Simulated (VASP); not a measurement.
V2Co:

```
V Co
1.0
     0.00000    3.30628    3.30628
     3.30628    0.00000    3.30628
     3.30628    3.30628    0.00000
V Co
4 2
Direct
  0.62500 0.62500 0.62500
  0.12500 0.62500 0.62500
  0.62500 0.62500 0.12500
  0.62500 0.12500 0.62500
  0.00000 0.00000 0.00000
  0.25000 0.25000 0.25000
```

```yaml
Program: VASP 6.6.1
Task: relaxation of cell and atoms
Functional: PBE
Potentials_or_basis: VASP PAW PBE potentials, release 64 (V_sv, Co)
Cutoff: 600 eV
k_mesh: 4 × 4 × 4
Occupations: gaussian, width 0.1 eV
Spin: no spin polarisation
```

At the start: pressure 9.9 GPa; volume 12.05 Å³/atom.

**Question.** How do energy, volume and symmetry change on relaxing?

**Answer.** Over 3 steps the energy falls by 18.3 meV/atom and the volume is 12.68 Å³/atom (+5.2 %); space group Fd-3m (No. 227, to 0.1 Å) before and after.

Step by step:
| step | energy change (eV) | largest force (eV/Å) | pressure (GPa) | volume (Å³) |
| --- | --- | --- | --- | --- |
| 1 | 0.0000 | 0.0000 | 9.89 | 72.29 |
| 2 | 0.0115 | 0.0000 | -8.59 | 80.35 |
| 3 | -0.1097 | 0.0000 | -0.10 | 76.06 |

Final structure:
```
V Co
1.0
     0.00000    3.36289    3.36289
     3.36289    0.00000    3.36289
     3.36289    3.36289    0.00000
V Co
4 2
Direct
  0.62500 0.62500 0.62500
  0.12500 0.62500 0.62500
  0.62500 0.62500 0.12500
  0.62500 0.12500 0.62500
  0.00000 0.00000 0.00000
  0.25000 0.25000 0.25000
```

Caveat: the k points lie up to 0.40 Å⁻¹ apart in the final cell, too coarse for converged energies and pressures of a metal; the run has no spin polarisation.

Cost: the PBE cell relaxation behind this (6 atoms in its input) took 2.5 min of wall time on one MPI rank of virtual AMD Turin. Launch command: `mpirun -np 1 vasp_std > vasp.out`. The host was shared with other jobs.
